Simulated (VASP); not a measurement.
# As in VASP: single point with HSE06

Aim: the single point of As with HSE06.

All numbers are computed with VASP 6.6.1; they aren't measurements. Logs are shortened: lines on timing, memory, paths and dates and some standing lists are left out, and cuts for length are marked.

## Step 1: The cell of the first run

The cell holds a slab with vacuum, 2 atoms: a = 3.575 Å, b = 3.575 Å, c = 26.416 Å, α = 90.00°, β = 90.00°, γ = 120.00°.

## Step 2: Single point, HSE06

File POSCAR:

```
As
1.0
    3.5749013640      0.0000000000      0.0000000000
   -1.7874506820      3.0959553972      0.0000000000
    0.0000000000      0.0000000000     26.4156438000
As
2
Direct
    0.3333333333      0.6666666667      0.3206195636
    0.6666666667      0.3333333333      0.3724478490
```

File INCAR.step1:

```
PREC = Accurate ; ENCUT = 400
EDIFF = 1E-5 ; ISMEAR = 0
SIGMA = 0.01 ; LREAL = False
LASPH = True ; NELM = 120
ALGO = Normal ; ISIF = 2
LWAVE = True ; LCHARG = False
LDIPOL = True ; IDIPOL = 3
DIPOL = 0.5 0.5 0.347 ; GGA = PE
NBANDS = 12 ; GGA_COMPAT = False
NELMDL = -8
```

File INCAR.step2:

```
PREC = Accurate ; ENCUT = 400
EDIFF = 1E-6 ; ISMEAR = 0
SIGMA = 0.01 ; LREAL = False
LASPH = True ; NELM = 120
ALGO = Normal ; ISIF = 2
LWAVE = False ; LCHARG = False
LDIPOL = True ; IDIPOL = 3
DIPOL = 0.5 0.5 0.347 ; GGA = PE
LHFCALC = True ; HFSCREEN = 0.2079
PRECFOCK = Normal ; ISTART = 1
NBANDS = 12 ; GGA_COMPAT = False
```

File KPOINTS:

```
Automatic mesh
0
Gamma
  6 6 1
```

Potentials or basis: VASP PAW PBE potentials, release 64 (As).

Command:

```console
$ cat potpaw_PBE.64/As/POTCAR > POTCAR
$ cp INCAR.step1 INCAR
$ mpirun -np 1 vasp_std > vasp.out
$ cp INCAR.step2 INCAR
$ mpirun -np 1 vasp_std > vasp.out
```

OUTCAR:

```text
PREC = Accurate
   ENCUT = 400
   EDIFF = 1E-6
   ISMEAR = 0
   LREAL = False
   LASPH = True
   NELM = 120
   ISIF = 2
   GGA = PE
   LHFCALC = True
   HFSCREEN = 0.2079
   PRECFOCK = Normal
   ISTART = 1

 ion  position               nearest neighbor table
   1  0.333  0.667  0.321-   2 2.48   2 2.48   2 2.48
   2  0.667  0.333  0.372-   1 2.48   1 2.48   1 2.48

  LATTYP: Found a hexagonal cell.
 ALAT       =     3.5749013640
 C/A-ratio  =     7.3891951442

  Lattice vectors:

 A1 = (   3.5749013640,   0.0000000000,   0.0000000000)
 A2 = (  -1.7874506820,   3.0959553972,   0.0000000000)
 A3 = (   0.0000000000,   0.0000000000,  26.4156438000)

Analysis of symmetry for initial positions (statically):
=====================================================================
 Subroutine PRICEL returns:
 Original cell was already a primitive cell.

 Routine SETGRP: Setting up the symmetry group for a
 hexagonal supercell.

 Subroutine GETGRP returns: Found 12 space group operations
 (whereof  6 operations were pure point group operations)
 out of a pool of 24 trial point group operations.

The static configuration has the point symmetry C_3v.
 The point group associated with its full space group is D_3d.

Analysis of symmetry for dynamics (positions and initial velocities):
=====================================================================
 Subroutine PRICEL returns:
 Original cell was already a primitive cell.

 Routine SETGRP: Setting up the symmetry group for a
 hexagonal supercell.

 Subroutine GETGRP returns: Found 12 space group operations
 (whereof  6 operations were pure point group operations)
 out of a pool of 24 trial point group operations.

The dynamic configuration has the point symmetry C_3v.
 The point group associated with its full space group is D_3d.

 Subroutine INISYM returns: Found 12 space group operations
 (whereof  6 operations are pure point group operations),
 and found     1 'primitive' translations

----------------------------------------------------------------------------------------

                                     Primitive cell

  volume of cell :     292.3613

  direct lattice vectors                    reciprocal lattice vectors
     3.574901364  0.000000000  0.000000000     0.279727998  0.161501035  0.000000000
    -1.787450682  3.095955397  0.000000000     0.000000000  0.323002069  0.000000000
     0.000000000  0.000000000 26.415643800     0.000000000  0.000000000  0.037856355

  length of vectors
     3.574901364  3.574901364 26.415643800     0.323002069  0.323002069  0.037856355

  position of ions in fractional coordinates (direct lattice)
     0.333333333  0.666666667  0.320619564
     0.666666667  0.333333333  0.372447849

  ion indices of the primitive-cell ions
   primitive index   ion index
                 1           1
                 2           2

----------------------------------------------------------------------------------------

 KPOINTS: Automatic mesh

Automatic generation of k-mesh.
 Grid dimensions read from file:
 generate k-points for:    6    6    1

 Generating k-lattice:

  Cartesian coordinates                     Fractional coordinates (reciprocal lattice)
     0.046621333  0.026916839  0.000000000     0.166666667  0.000000000  0.000000000
     0.000000000  0.053833678  0.000000000     0.000000000  0.166666667  0.000000000
     0.000000000  0.000000000  0.037856355     0.000000000  0.000000000  1.000000000

  Length of vectors
     0.053833678  0.053833678  0.037856355

  Shift w.r.t. Gamma in fractional coordinates (k-lattice)
     0.000000000  0.000000000  0.000000000

 Subroutine IBZKPT returns following result:
 ===========================================

 Found      7 irreducible k-points:

 Following reciprocal coordinates:
            Coordinates               Weight
  0.000000  0.000000  0.000000      1.000000
  0.166667 -0.000000  0.000000      6.000000
  0.333333 -0.000000  0.000000      6.000000
  0.500000 -0.000000  0.000000      3.000000
  0.166667  0.166667  0.000000      6.000000
  0.333333  0.166667  0.000000     12.000000
  0.333333  0.333333  0.000000      2.000000
   k-points           NKPTS =      7   k-points in BZ     NKDIM =     36   number of bands    NBANDS=     12
   number of dos      NEDOS =    301   number of ions     NIONS =      2
   total plane-waves  NPLWV = 103680
   dimension x,y,z NGX =    24 NGY =   24 NGZ =  180
   dimension x,y,z NGXF=    48 NGYF=   48 NGZF=  360
   ions per type =               2
   NGX,Y,Z   is equivalent  to a cutoff of  11.16, 11.16, 11.33 a.u.
   NGXF,Y,Z  is equivalent  to a cutoff of  22.32, 22.32, 22.66 a.u.
 SYSTEM =  unknown system
   PREC   = accura    normal or accurate (medium, high low for compatibility)
   ISTART =      1    job   : 0-new  1-cont  2-samecut
   ICHARG =      0    charge: 1-file 2-atom 10-const
   ISPIN  =      1    spin polarized calculation?
   LNONCOLLINEAR =      F non collinear calculations
   LSORBIT =      F    spin-orbit coupling
   LASPH  =      T    aspherical Exc in radial PAW
   ENCUT  =  400.0 eV  29.40 Ry    5.42 a.u.   5.83  5.83 43.08*2*pi/ulx,y,z
   NELM   =    120;   NELMIN=  2; NELMDL=  0     # of ELM steps
   EDIFF  = 0.1E-05   stopping-criterion for ELM
   LREAL  =      F    real-space projection
   EDIFFG = 0.1E-04   stopping-criterion for IOM
   NSW    =      0    number of steps for IOM
   IBRION =     -1    ionic relax: 0-MD 1-quasi-New 2-CG
   NFREE  =      0    steps in history (QN), initial steepest desc. (CG)
   ISIF   =      2    stress and relaxation
   ISYM   =      3    0-nonsym 1-usesym 2-fastsym
   POTIM  = 0.5000    time-step for ionic-motion
   TEBEG  =    0.0;   TEEND  =   0.0 temperature during run
   PSTRESS=    0.0 pullay stress
   NELECT =      10.0000    total number of electrons
   NUPDOWN=      -1.0000    fix difference up-down
   EMIN   =  10.00;   EMAX   =-10.00  energy-range for DOS
   EFERMI =   0.00;   METHOD = LEGACY
   ISMEAR =     0;   SIGMA  =   0.01  broadening in eV -4-tet -1-fermi 0-gaus
   EFERMI_NEDOS =   21; number of points for ismear=-14 and -15
   IALGO  =     38    algorithm
   IMIX   =      1    mixing-type and parameters
     AMIX     =   0.40;   BMIX     =  1.00
     AMIX_MAG =   1.60;   BMIX_MAG =  1.00
  volume/ion in A,a.u.               =     146.18       986.48
  Fermi-wavevector in a.u.,A,eV,Ry     =   0.531416  1.004231  3.842329  0.282403
  Thomas-Fermi vector in A             =   1.554431
   LORBIT       =      0    0 simple, 1 ext, 2 COOP (PROOUT), +10 PAW based schemes
   GGA     = PE    functional components
   LHFCALC =     T    Hartree Fock is set to
   PRECFOCK=normal    Normal, Fast or Accurate (Low or Medium for compatibility)
   ENCUT4O =  -1.0   cutoff for four orbital integrals eV
   NKREDX  =     1    reduce k-point grid by
   NKREDY  =     1    reduce k-point grid by
   NKREDZ  =     1    reduce k-point grid by
   AEXX    =    0.2500 exact exchange contribution
   HFSCREEN=    0.2079 screening length (either q_TF or 0.3 A-1)
   HFSCREENC=   0.2079 screening length for correlation (either q_TF or 0.3 A-1)
   ENCUTFOCK=  -1.0 apply spherical cutoff to Coloumb kernel
   IVDW    =     0    specifies the selected vdW correction
   LEPSILON=     F    determine dielectric tensor
   LRPA    =     F    only Hartree local field effects (RPA)
 non-spin polarized calculation
 Gauss-broadening in eV      SIGMA  =   0.01
  energy-cutoff  :      400.00
  volume of cell :      292.36
 maximum number of plane-waves:      5330
 NGX is ok and might be reduce to    24

 number of electron       9.9999999 magnetization

 dipolmoment           0.000000      0.000000     -0.000006 electrons x Angstroem

 Free energy of the ion-electron system (eV)
  ---------------------------------------------------
  ext. energy  EPLUGINS =         0.00000000
  ---------------------------------------------------
  free energy    TOTEN  =       -11.21932642 eV

  energy without entropy =      -11.21932642  energy(sigma->0) =      -11.21932642

 E-fermi :  -4.3931     XC(G=0):  -1.6402

 val. band max:       -4.4421723281   @ k =   0.0000   0.0000   0.0000
 cond. band min:      -2.1309374687   @ k =   0.3333  -0.0000   0.0000
 fundamental gap:      2.3112348595
 Fermi energy:        -4.3931089977

 k-point     1 :       0.0000    0.0000    0.0000
  band No.  band energies     occupation
      1     -19.4792      2.00000
      2     -12.2047      2.00000
      3      -4.9606      2.00000
      4      -4.4422      2.00000
      5      -4.4422      2.00000
      6      -1.5865      0.00000
      7      -0.0340      0.00000
      8      -0.0340      0.00000
      9       1.0935      0.00000
     10       1.3360      0.00000
     11       1.6957      0.00000
     12       2.0120      0.00000

 k-point     2 :       0.1667   -0.0000    0.0000
  band No.  band energies     occupation
      1     -19.0621      2.00000
      2     -12.1709      2.00000
      3      -6.8758      2.00000
      4      -5.1815      2.00000
      5      -4.8074      2.00000
      6      -1.3815      0.00000
      7       0.6405      0.00000
      8       0.7046      0.00000
      9       1.5982      0.00000
     10       1.8215      0.00000
     11       2.1377      0.00000
     12       2.4566      0.00000
[... 46 lines left out ...]
 k-point     6 :       0.3333    0.1667    0.0000
  band No.  band energies     occupation
      1     -16.8227      2.00000
      2     -14.0856      2.00000
      3      -8.4640      2.00000
      4      -7.4643      2.00000
      5      -5.6820      2.00000
      6      -0.9324      0.00000
      7      -0.0046      0.00000
      8       0.9181      0.00000
      9       3.3992      0.00000
     10       3.9665      0.00000
     11       4.5050      0.00000
     12       4.8343      0.00000

 k-point     7 :       0.3333    0.3333    0.0000
  band No.  band energies     occupation
      1     -15.4003      2.00000
      2     -15.4003      2.00000
      3      -9.3388      2.00000
      4      -6.5822      2.00000
      5      -6.5822      2.00000
      6      -1.6904      0.00000
      7       1.1993      0.00000
      8       1.1993      0.00000
      9       4.4918      0.00000
     10       5.4999      0.00000
     11       5.5000      0.00000
     12       6.2577      0.00000

------------------------ aborting loop because EDIFF is reached ----------------------------------------

 vacuum level on the upper side and lower side of the slab       (xc-potential included)         0.001         0.001

  FORCE on cell =-STRESS in cart. coord.  units (eV):
  Direction    XX          YY          ZZ          XY          YZ          ZX
  --------------------------------------------------------------------------------------
  -------------------------------------------------------------------------------------
  Total       -0.1749183     -0.1749183     -0.1412237      0.0000000     -0.0000000      0.0000000
  in kB       -0.9585748     -0.9585748     -0.7739240      0.0000000     -0.0000000      0.0000000
  external PRESSURE =      -0.8970245 kB  Pullay stress =       0.0000000 kB

 VOLUME and BASIS-vectors are now :
 -----------------------------------------------------------------------------
  energy-cutoff  :      400.00
  volume of cell :      292.36
      direct lattice vectors                 reciprocal lattice vectors
     3.574901364  0.000000000  0.000000000     0.279727998  0.161501035  0.000000000
    -1.787450682  3.095955397  0.000000000     0.000000000  0.323002069  0.000000000
     0.000000000  0.000000000 26.415643800     0.000000000  0.000000000  0.037856355

 POSITION                                       TOTAL-FORCE (eV/Angst)
 -----------------------------------------------------------------------------------
     -0.00000      2.06397      8.46937        -0.000000      0.000000      0.084196
      1.78745      1.03199      9.83845         0.000000     -0.000000     -0.084196
 -----------------------------------------------------------------------------------
    total drift:                               -0.000000      0.000000     -0.000055

  FREE ENERGIE OF THE ION-ELECTRON SYSTEM (eV)
  ---------------------------------------------------
  free  energy   TOTEN  =       -11.2193264223 eV

  energy  without entropy=      -11.2193264223  energy(sigma->0) =      -11.21932642

 vacuum level on the upper side and lower side of the slab         1.452         1.452
```

Wall time 6.1 min (1 thread of Intel Xeon (Emerald Rapids), shared host); peak memory 0.41 GiB.

Results:

| Item | Value |
| --- | --- |
| Free energy | -11.2193 eV |
| Largest force | 0.084 eV/Å |
| Band gap on the k mesh | 2.31 eV (least direct gap 2.86 eV) |

Forces on the atoms (eV/Å):
```
As   0.000  0.000  0.084
As   0.000  0.000 -0.084
```

Caveat: the PAW data sets were made with another functional, which shifts forces and pressure a little.
